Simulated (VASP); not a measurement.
# SiC (P6_3mc) in VASP: further runs

Runs on SiC. Level: LDA. Tasks: single point.

Program: VASP 6.6.1. These are calculated values, not measurements. Logs are shortened: lines on timing, memory, paths and dates and some standing lists are left out, and cuts for length are marked.

## Step 1: The cell of the first run

Symmetry: P6_3mc, No. 186, hexagonal system. The conventional cell has a = 3.058 Å, b = 3.058 Å, c = 10.012 Å, α = 90.00°, β = 90.00°, γ = 120.00°. Within 2.5 Å of Si (site symmetry 3m) lie 4 C at 1.87 to 1.88 Å. Within 2.5 Å of Si (site symmetry 3m) lie 4 C at 1.87 to 1.88 Å. Within 2.5 Å of C (site symmetry 3m) lie 4 Si at 1.87 to 1.88 Å. C (site symmetry 3m) has 4 Si at 1.87 to 1.88 Å within 2.5 Å.

## Step 2: Single point, LDA

The input, INCAR:

```
SYSTEM = SiC
PREC = Accurate ; ENCUT = 600
EDIFF = 1E-6 ; ISMEAR = 0
SIGMA = 0.02 ; LREAL = .False.
LASPH = .True. ; NELM = 120
ALGO = Normal ; ISIF = 2
LWAVE = .False. ; LCHARG = .False.
NBANDS = 26 ; GGA_COMPAT = .False.
```

The input, KPOINTS:

```
regular mesh
0
Gamma
  12 12 4
  0 0 0
```

The input, POSCAR:

```
SiC
1.0
    3.0584217985     -0.0000000029      0.0000000000
   -1.5292108968      2.6486709744      0.0000000000
    0.0000000000      0.0000000000     10.0121483264
Si C
4 4
Direct
    0.6666666667      0.3333333333      0.9378414617
    0.3333333333      0.6666666667      0.4378414617
    0.0000000000      0.0000000000      0.6879005816
    0.0000000000      0.0000000000      0.1879005816
    0.6666666667      0.3333333333      0.7498077831
    0.3333333333      0.6666666667      0.2498077831
    0.0000000000      0.0000000000      0.5004491737
    0.0000000000      0.0000000000      0.0004491737
```

Potentials or basis: VASP PAW LDA potentials, release 64 (Si, C).

Launch:

```sh
> cat potpaw_LDA.64/Si/POTCAR potpaw_LDA.64/C/POTCAR > POTCAR
> mpirun -np 1 vasp_std > vasp.out
```

OUTCAR:

```text
SYSTEM = SiC
   PREC = Accurate
   ENCUT = 600
   EDIFF = 1E-6
   ISMEAR = 0
   LREAL = .False.
   LASPH = .True.
   NELM = 120
   ISIF = 2

 ion  position               nearest neighbor table
   1  0.667  0.333  0.938-   8 1.87   8 1.87   8 1.87   5 1.88   3 3.06   3 3.06   3 3.06   4 3.06
                             4 3.06   4 3.06
   2  0.333  0.667  0.438-   7 1.87   7 1.87   7 1.87   6 1.88   4 3.06   4 3.06   4 3.06   3 3.06
                             3 3.06   3 3.06
   3  0.000  0.000  0.688-   5 1.87   5 1.87   5 1.87   7 1.88   1 3.06   1 3.06   1 3.06   2 3.06
                             2 3.06   2 3.06
   4  0.000  0.000  0.188-   6 1.87   6 1.87   6 1.87   8 1.88   2 3.06   2 3.06   2 3.06   1 3.06
                             1 3.06   1 3.06
   5  0.667  0.333  0.750-   3 1.87   3 1.87   3 1.87   1 1.88
   6  0.333  0.667  0.250-   4 1.87   4 1.87   4 1.87   2 1.88
   7  0.000  0.000  0.500-   2 1.87   2 1.87   2 1.87   3 1.88
   8  0.000  0.000  0.000-   1 1.87   1 1.87   1 1.87   4 1.88

  LATTYP: Found a hexagonal cell.
 ALAT       =     3.0584217985
 C/A-ratio  =     3.2736322803

  Lattice vectors:

 A1 = (   3.0584217985,  -0.0000000029,   0.0000000000)
 A2 = (  -1.5292108968,   2.6486709744,   0.0000000000)
 A3 = (   0.0000000000,   0.0000000000,  10.0121483264)

Analysis of symmetry for initial positions (statically):
=====================================================================
 Subroutine PRICEL returns:
 Original cell was already a primitive cell.

 Routine SETGRP: Setting up the symmetry group for a
 hexagonal supercell.

 Subroutine GETGRP returns: Found 12 space group operations
 (whereof  6 operations were pure point group operations)
 out of a pool of 24 trial point group operations.

The static configuration has the point symmetry C_3v.
 The point group associated with its full space group is C_6v.

Analysis of symmetry for dynamics (positions and initial velocities):
=====================================================================
 Subroutine PRICEL returns:
 Original cell was already a primitive cell.

 Routine SETGRP: Setting up the symmetry group for a
 hexagonal supercell.

 Subroutine GETGRP returns: Found 12 space group operations
 (whereof  6 operations were pure point group operations)
 out of a pool of 24 trial point group operations.

The dynamic configuration has the point symmetry C_3v.
 The point group associated with its full space group is C_6v.

 Subroutine INISYM returns: Found 12 space group operations
 (whereof  6 operations are pure point group operations),
 and found     1 'primitive' translations

----------------------------------------------------------------------------------------

                                     Primitive cell

  volume of cell :      81.1059

  direct lattice vectors                    reciprocal lattice vectors
     3.058421798 -0.000000003  0.000000000     0.326966019  0.188773919  0.000000000
    -1.529210897  2.648670974  0.000000000     0.000000000  0.377547838  0.000000000
     0.000000000  0.000000000 10.012148326     0.000000000  0.000000000  0.099878664

  length of vectors
     3.058421798  3.058421798 10.012148326     0.377547838  0.377547838  0.099878664

  position of ions in fractional coordinates (direct lattice)
     0.666666667  0.333333333  0.937841462
     0.333333333  0.666666667  0.437841462
     0.000000000  0.000000000  0.687900582
     0.000000000  0.000000000  0.187900582
     0.666666667  0.333333333  0.749807783
     0.333333333  0.666666667  0.249807783
     0.000000000  0.000000000  0.500449174
     0.000000000  0.000000000  0.000449174

  ion indices of the primitive-cell ions
   primitive index   ion index
                 1           1
                 2           2
                 3           3
                 4           4
                 5           5
                 6           6
                 7           7
                 8           8

----------------------------------------------------------------------------------------

 KPOINTS: regular mesh

Automatic generation of k-mesh.
 Grid dimensions read from file:
 generate k-points for:   12   12    4

 Generating k-lattice:

  Cartesian coordinates                     Fractional coordinates (reciprocal lattice)
     0.027247168  0.015731160  0.000000000     0.083333333  0.000000000  0.000000000
     0.000000000  0.031462320  0.000000000     0.000000000  0.083333333  0.000000000
     0.000000000  0.000000000  0.024969666     0.000000000  0.000000000  0.250000000

  Length of vectors
     0.031462320  0.031462320  0.024969666

  Shift w.r.t. Gamma in fractional coordinates (k-lattice)
     0.000000000  0.000000000  0.000000000

 Subroutine IBZKPT returns following result:
 ===========================================

 Found     57 irreducible k-points:

 Following reciprocal coordinates:
            Coordinates               Weight
  0.000000  0.000000  0.000000      1.000000
  0.083333  0.000000  0.000000      6.000000
  0.166667  0.000000  0.000000      6.000000
  0.250000  0.000000  0.000000      6.000000
  0.333333  0.000000  0.000000      6.000000
  0.416667 -0.000000  0.000000      6.000000
[... 16 lines left out ...]
  0.250000  0.000000  0.250000     12.000000
  0.333333  0.000000  0.250000     12.000000
 [... further k-points ...]
   k-points           NKPTS =     57   k-points in BZ     NKDIM =     57   number of bands    NBANDS=     26
   number of dos      NEDOS =    301   number of ions     NIONS =      8
   total plane-waves  NPLWV =  46080
   dimension x,y,z NGX =    24 NGY =   24 NGZ =   80
   dimension x,y,z NGXF=    48 NGYF=   48 NGZF=  160
   ions per type =               4   4
   NGX,Y,Z   is equivalent  to a cutoff of  13.05, 13.05, 13.28 a.u.
   NGXF,Y,Z  is equivalent  to a cutoff of  26.09, 26.09, 26.57 a.u.
 SYSTEM =  SiC
   PREC   = accura    normal or accurate (medium, high low for compatibility)
   ISTART =      0    job   : 0-new  1-cont  2-samecut
   ICHARG =      2    charge: 1-file 2-atom 10-const
   ISPIN  =      1    spin polarized calculation?
   LNONCOLLINEAR =      F non collinear calculations
   LSORBIT =      F    spin-orbit coupling
   LASPH  =      T    aspherical Exc in radial PAW
   ENCUT  =  600.0 eV  44.10 Ry    6.64 a.u.   6.11  6.11 20.00*2*pi/ulx,y,z
   NELM   =    120;   NELMIN=  2; NELMDL= -5     # of ELM steps
   EDIFF  = 0.1E-05   stopping-criterion for ELM
   LREAL  =      F    real-space projection
   EDIFFG = 0.1E-04   stopping-criterion for IOM
   NSW    =      0    number of steps for IOM
   IBRION =     -1    ionic relax: 0-MD 1-quasi-New 2-CG
   NFREE  =      0    steps in history (QN), initial steepest desc. (CG)
   ISIF   =      2    stress and relaxation
   ISYM   =      2    0-nonsym 1-usesym 2-fastsym
   POTIM  = 0.5000    time-step for ionic-motion
   TEBEG  =    0.0;   TEEND  =   0.0 temperature during run
   PSTRESS=    0.0 pullay stress
   NELECT =      32.0000    total number of electrons
   NUPDOWN=      -1.0000    fix difference up-down
   EMIN   =  10.00;   EMAX   =-10.00  energy-range for DOS
   EFERMI =   0.00;   METHOD = LEGACY
   ISMEAR =     0;   SIGMA  =   0.02  broadening in eV -4-tet -1-fermi 0-gaus
   EFERMI_NEDOS =   21; number of points for ismear=-14 and -15
   IALGO  =     38    algorithm
   IMIX   =      4    mixing-type and parameters
     AMIX     =   0.40;   BMIX     =  1.00
     AMIX_MAG =   1.60;   BMIX_MAG =  1.00
  volume/ion in A,a.u.               =      10.14        68.42
  Fermi-wavevector in a.u.,A,eV,Ry     =   1.200717  2.269026 19.615804  1.441721
  Thomas-Fermi vector in A             =   2.336545
   LORBIT       =      0    0 simple, 1 ext, 2 COOP (PROOUT), +10 PAW based schemes
   GGA     = CA    functional components
   LHFCALC =     F    Hartree Fock is set to
   AEXX    =    0.0000 exact exchange contribution
   IVDW    =     0    specifies the selected vdW correction
   LEPSILON=     F    determine dielectric tensor
   LRPA    =     F    only Hartree local field effects (RPA)
 non-spin polarized calculation
 Gauss-broadening in eV      SIGMA  =   0.02
  energy-cutoff  :      600.00
  volume of cell :       81.11
 maximum number of plane-waves:      2736
   NGX = 13   NGY = 13   NGZ = 39

 number of electron      31.9999999 magnetization

 Free energy of the ion-electron system (eV)
  ---------------------------------------------------
  ext. energy  EPLUGINS =         0.00000000
  ---------------------------------------------------
  free energy    TOTEN  =       -66.58905896 eV

  energy without entropy =      -66.58905896  energy(sigma->0) =      -66.58905896

 E-fermi :   8.4393     XC(G=0): -11.6399

 val. band max:        8.3602919692   @ k =   0.0000   0.0000   0.0000
 cond. band min:      10.5334459067   @ k =   0.5000   0.0000   0.0000
 fundamental gap:      2.1731539374
 Fermi energy:         8.4393348111

 k-point     1 :       0.0000    0.0000    0.0000
  band No.  band energies     occupation
      1      -7.1915      2.00000
      2      -5.9892      2.00000
      3      -5.9531      2.00000
      4      -3.4975      2.00000
      5      -0.3828      2.00000
      6       3.9659      2.00000
[... 18 lines left out ...]
     25      15.7931      0.00000
     26      16.4243      0.00000

 k-point     2 :       0.0833    0.0000    0.0000
  band No.  band energies     occupation
      1      -7.0686      2.00000
      2      -5.8701      2.00000
      3      -5.8334      2.00000
      4      -3.3931      2.00000
      5      -0.2691      2.00000
      6       4.0083      2.00000
[... 18 lines left out ...]
     25      15.8002      0.00000
[... 608 lines left out ...]
     25      17.2055      0.00000
     26      17.4246      0.00000

 k-point    24 :       0.3333    0.0000    0.2500
  band No.  band energies     occupation
      1      -5.2225      2.00000
      2      -4.6482      2.00000
      3      -3.5757      2.00000
      4      -2.3630      2.00000
      5       1.0404      2.00000
      6       1.5815      2.00000
[... 18 lines left out ...]
     25      17.0252      0.00000
     26      17.6372      0.00000

 [... further k-points ...]

------------------------ aborting loop because EDIFF is reached ----------------------------------------

  FORCE on cell =-STRESS in cart. coord.  units (eV):
  Direction    XX          YY          ZZ          XY          YZ          ZX
  --------------------------------------------------------------------------------------
  -------------------------------------------------------------------------------------
  Total        0.1240825      0.1240825      0.1280580     -0.0000000      0.0000000     -0.0000000
  in kB        2.4511421      2.4511421      2.5296749     -0.0000000      0.0000000     -0.0000000
  external PRESSURE =       2.4773197 kB  Pullay stress =       0.0000000 kB

 VOLUME and BASIS-vectors are now :
 -----------------------------------------------------------------------------
  energy-cutoff  :      600.00
  volume of cell :       81.11
      direct lattice vectors                 reciprocal lattice vectors
     3.058421798 -0.000000003  0.000000000     0.326966019  0.188773919  0.000000000
    -1.529210897  2.648670974  0.000000000     0.000000000  0.377547838  0.000000000
     0.000000000  0.000000000 10.012148326     0.000000000  0.000000000  0.099878664

 POSITION                                       TOTAL-FORCE (eV/Angst)
 -----------------------------------------------------------------------------------
      1.52921      0.88289      9.38981        -0.000000      0.000000      0.000926
      0.00000      1.76578      4.38373         0.000000      0.000000      0.000926
      0.00000      0.00000      6.88736         0.000000     -0.000000     -0.001140
      0.00000      0.00000      1.88129        -0.000000      0.000000     -0.001140
      1.52921      0.88289      7.50719         0.000000     -0.000000      0.000133
      0.00000      1.76578      2.50111        -0.000000      0.000000      0.000133
      0.00000      0.00000      5.01057        -0.000000      0.000000      0.000081
      0.00000      0.00000      0.00450         0.000000     -0.000000      0.000081
 -----------------------------------------------------------------------------------
    total drift:                               -0.000000     -0.000000      0.000107

  FREE ENERGIE OF THE ION-ELECTRON SYSTEM (eV)
  ---------------------------------------------------
  free  energy   TOTEN  =       -66.5890589582 eV

  energy  without entropy=      -66.5890589582  energy(sigma->0) =      -66.58905896
```

Run time: 100 s. Hardware: 1 thread of Intel Xeon 8481C, shared host; peak memory 0.24 GiB.

Results:

| Property | Result |
| --- | --- |
| Free energy | -66.5891 eV |
| Pressure | 0.2 GPa |
| Band gap on the k mesh | 2.17 eV (least direct gap 3.30 eV) |

A k mesh can miss the band edges.

## Step 3: Single point, LDA

The input, INCAR:

```
  ALGO = Normal
  EDIFF = 1E-6
  ENCUT = 600
  GGA_COMPAT = F
  ISIF = 2
  ISMEAR = 0
  LASPH = T
  LCHARG = F
  LREAL = F
  LWAVE = F
  NBANDS = 26
  NELM = 120
  PREC = Accurate
  SIGMA = 0.01
```

The input, KPOINTS:

```
k-points
0
Gamma
  12 12 4
```

POSCAR is that of step 2.

Potentials or basis: VASP PAW LDA potentials, release 64 (Si, C).

Launch:

```sh
> cat potpaw_LDA.64/Si/POTCAR potpaw_LDA.64/C/POTCAR > POTCAR
> mpirun -np 1 vasp_std > vasp.out
```

Wall time 1.8 min (1 thread of Intel Xeon 8481C, shared host); peak memory 0.23 GiB.

The run converged. Its results:

```yaml
Free_energy: -66.5891 eV
Pressure: 0.2 GPa
Band_gap_on_the_k_mesh: 2.17 eV (least direct gap 3.30 eV)
```

Levels at points of the mesh, in eV from the valence-band top:
```tsv
k point	band 12	band 13	band 14	band 15	band 16	band 17	band 18	band 19	band 20	band 21
(0.00, 0.00, 0.00)	-0.59	-0.59	-0.05	0.00	0.00	5.22	5.79	6.43	6.56	6.99
(0.50, 0.00, 0.00)	-2.42	-2.39	-2.24	-1.60	-1.13	2.17	2.30	4.18	4.78	5.27
(0.00, 0.00, 0.50)	-1.05	-0.21	-0.21	-0.21	-0.21	5.43	5.43	6.91	6.91	7.07
(0.50, 0.00, 0.50)	-3.06	-2.54	-2.54	-1.57	-1.57	2.58	2.58	4.17	4.17	6.16
```

[end of part 1 of 2]
